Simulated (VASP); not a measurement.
Input of a VASP 6.6.1 run:

POSCAR

```
RuBrF
1.0
    3.4431598613      0.0000000000      0.0000000000
   -1.7215799306      2.9818639092      0.0000000000
    0.0000000000      0.0000000000     29.7193855216
Ru F Br
1 1 1
Direct
    0.3333333333      0.6666666667      0.3017797664
    0.6666666667      0.3333333333      0.3480756907
    0.6666666667      0.3333333333      0.2586424653
```

Contents of INCAR.step1:

```
  PREC = Accurate
  ENCUT = 520
  ISMEAR = -1
  SIGMA = 0.02
  LREAL = F
  LASPH = T
  NELM = 100
  LDIPOL = T
  IDIPOL = 3
  DIPOL = 0.5 0.5 0.303
  NBANDS = 21
  GGA = PE
  ALGO = Normal
  EDIFF = 1E-4
  LWAVE = T
  LCHARG = F
```

INCAR.step2

```
  PREC = Accurate
  ENCUT = 520
  EDIFF = 1E-6
  ISMEAR = -1
  SIGMA = 0.02
  LREAL = F
  LASPH = T
  NELM = 100
  ALGO = Normal
  ISIF = 2
  LWAVE = F
  LCHARG = F
  LDIPOL = T
  IDIPOL = 3
  DIPOL = 0.5 0.5 0.303
  METAGGA = R2SCAN
  LMIXTAU = T
  NBANDS = 21
  ISTART = 1
```

Contents of KPOINTS:

```
Automatic mesh
0
Gamma
  12 12 1
```

Potentials or basis: VASP PAW PBE potentials, release 64 (Ru_pv, F, Br).

Launch:

```sh
$ cat potpaw_PBE.64/Ru_pv/POTCAR potpaw_PBE.64/F/POTCAR potpaw_PBE.64/Br/POTCAR > POTCAR
$ cp INCAR.step1 INCAR
$ mpirun -np 1 vasp_std > vasp.out
$ cp INCAR.step2 INCAR
$ mpirun -np 1 vasp_std > vasp.out
```

Q: Predict the largest force.

A: 0.038 eV/Å.

Q: Predict the band gap on the k mesh.

A: 0.89 eV (least direct gap 1.03 eV).

Forces in eV/Å, atoms in the order of the input:
```
Ru   0.000  0.000  0.024
F    0.000  0.000  0.013
Br   0.000  0.000 -0.038
```

Caveat: the PAW data sets were made with another functional, which shifts forces and pressure a little.

Timing: the r2SCAN single point behind this (3 atoms in its input) needed 9.2 min of wall time on one MPI rank of Intel Xeon 6975P-C (Granite Rapids). The host was shared with other jobs, which can slow a run.
